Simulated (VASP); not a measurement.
Set up this calculation in VASP 6.6.1, as the native input.

* Task: single point
* Functional: r2SCAN
* Potentials or basis: VASP PAW PBE potentials, release 64 (Cr_pv)
* Cutoff: 550 eV
* k mesh: 12 × 12 × 12
* Occupations: fermi-dirac, width 0.1 eV
* Spin: no spin polarisation
* Dipole correction: no
* Further INCAR settings: ALGO = Normal; EDIFF = 1e-06; NBANDS = 19

Cr:

```
Cr
1.0
     0.00000    2.48862    2.48862
     2.48862    0.00000    2.48862
     2.48862    2.48862    0.00000
Cr
2
Cartesian
  0.6222 0.6222 0.6222
  4.3551 4.3551 4.3551
```

This isn't the form of Cr at room conditions, which is bcc.

One way to write it, as run:

POSCAR

```
Cr
1.0
    0.0000000000      2.4886184952      2.4886184952
    2.4886184952      0.0000000000      2.4886184952
    2.4886184952      2.4886184952      0.0000000000
Cr
2
Direct
    0.1250000000      0.1250000000      0.1250000000
    0.8750000000      0.8750000000      0.8750000000
```

INCAR.step1

```
SYSTEM = Cr
PREC = Accurate
ENCUT = 550
ISMEAR = -1
SIGMA = 0.1
LREAL = .False.
LASPH = .True.
NELM = 120
NBANDS = 19
GGA = PE
ALGO = Normal
EDIFF = 1E-5
LWAVE = .True.
LCHARG = .False.
GGA_COMPAT = .False.
```

INCAR.step2

```
SYSTEM = Cr
PREC = Accurate
ENCUT = 550
EDIFF = 1E-6
ISMEAR = -1
SIGMA = 0.1
LREAL = .False.
LASPH = .True.
NELM = 120
ALGO = Normal
ISIF = 2
LWAVE = .False.
LCHARG = .True.
METAGGA = R2SCAN
LMIXTAU = .True.
LELF = .True.
LVHAR = .True.
NBANDS = 19
ISTART = 1
GGA_COMPAT = .False.
```

KPOINTS

```
regular mesh
0
Gamma
  12 12 12
  0 0 0
```

Potentials or basis: VASP PAW PBE potentials, release 64 (Cr_pv).

Run with:

```bash
$ cat potpaw_PBE.64/Cr_pv/POTCAR > POTCAR
$ cp INCAR.step1 INCAR
$ mpirun -np 1 vasp_std > vasp.out
$ cp INCAR.step2 INCAR
$ mpirun -np 1 vasp_std > vasp.out
```

It gave:

* Pressure: 6.3 GPa
* Band gap on the k mesh: zero (bands 12 and 13 overlap by 0.62 eV)

Caveat: the cell stands under pressure; the PAW data sets were made with another functional, which shifts forces and pressure a little; the run has no spin polarisation.

Run time: 2.8 min on 1 thread of Intel(R) Xeon(R) Platinum 8375C CPU @ 2.90GHz (Ice Lake), on a shared host, peak memory 0.18 GiB.
